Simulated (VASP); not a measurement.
The system is Ga2S.

```
Ga S
1.0
     1.95671   -2.69706    0.00000
     1.95671    2.69706    0.00000
     0.00000    0.00000    5.41189
Ga S
2 1
Direct
  0.00000 0.50000 0.26457
  0.50000 0.00000 0.73543
  0.00000 0.00000 0.00000
```

The cell was generated, and may not be a known phase.

| Property | Result |
| --- | --- |
| Program | VASP 6.6.1 |
| Task | relaxation of cell and atoms |
| Functional | PBE |
| Potentials or basis | VASP PAW PBE potentials, release 64 (Ga_d, S) |
| Cutoff | 600 eV |
| k mesh | 4 × 4 × 3 |
| Occupations | gaussian, width 0.15 eV |
| Spin | no spin polarisation |

At the start: pressure 20.1 GPa; volume 19.04 Å³/atom.

Task: Where does the relaxation end?

Result: Over 19 steps the energy falls by 555.7 meV/atom and the volume is 21.12 Å³/atom (+10.9 %); space group C222 (No. 21, to 0.1 Å) before and after.

Step by step:
| step | energy change (eV) | largest force (eV/Å) | pressure (GPa) | volume (Å³) |
| --- | --- | --- | --- | --- |
| 1 | 0.0000 | 4.2055 | 20.12 | 57.12 |
| 2 | -1.1466 | 0.6589 | -3.80 | 79.18 |
| 3 | -1.3076 | 0.3028 | -0.74 | 71.75 |
| 4 | -1.3077 | 0.3532 | -0.59 | 71.44 |
| 5 | -1.3413 | 0.4138 | -0.72 | 70.75 |
| 6 | -1.4369 | 0.5409 | -0.47 | 68.59 |
| 7 | -1.5297 | 0.8202 | 1.53 | 63.85 |
| 8 | -1.5533 | 0.7376 | 1.13 | 63.82 |
| 9 | -1.6126 | 0.4672 | 0.46 | 63.69 |
| 10 | -1.6578 | 0.1757 | -0.39 | 63.33 |
| 11 | -1.6592 | 0.0529 | -0.52 | 63.41 |
| 12 | -1.6593 | 0.0752 | -0.31 | 63.39 |
| 13 | -1.6609 | 0.0964 | -0.20 | 63.19 |
| 14 | -1.6614 | 0.1111 | -0.10 | 63.07 |
| 15 | -1.6615 | 0.1411 | 0.14 | 62.81 |
| 16 | -1.6616 | 0.1254 | 0.03 | 62.94 |
| 17 | -1.6636 | 0.0757 | 0.12 | 62.93 |
| 18 | -1.6658 | 0.0491 | 0.42 | 62.91 |
| 19 | -1.6672 | 0.0608 | 0.04 | 63.37 |

Final structure:
```
CELL_PARAMETERS angstrom
2.23347 -3.10794 0.00000
2.23347 3.10794 0.00000
0.00000 0.00000 4.56454
ATOMIC_POSITIONS crystal
Ga 0.00000 0.50000 0.35692
Ga 0.50000 0.00000 0.64308
S 0.00000 0.00000 0.00000
```

Caveat: the k points lie up to 0.46 Å⁻¹ apart in the final cell, too coarse for converged energies and pressures of a metal; a cell axis changed by over 15 % at a fixed basis, so the end point is rough; the relaxation stopped at a loose force limit of 0.08 eV/Å, so its end isn't a converged minimum.

Timing: the PBE cell relaxation behind this (3 atoms in its input) took 5.5 min of wall time on one MPI rank of Intel Xeon Platinum 8259CL (Skylake/Cascade Lake). The command was `mpirun -np 1 vasp_std > vasp.out`. The host was shared, so the time is rough.
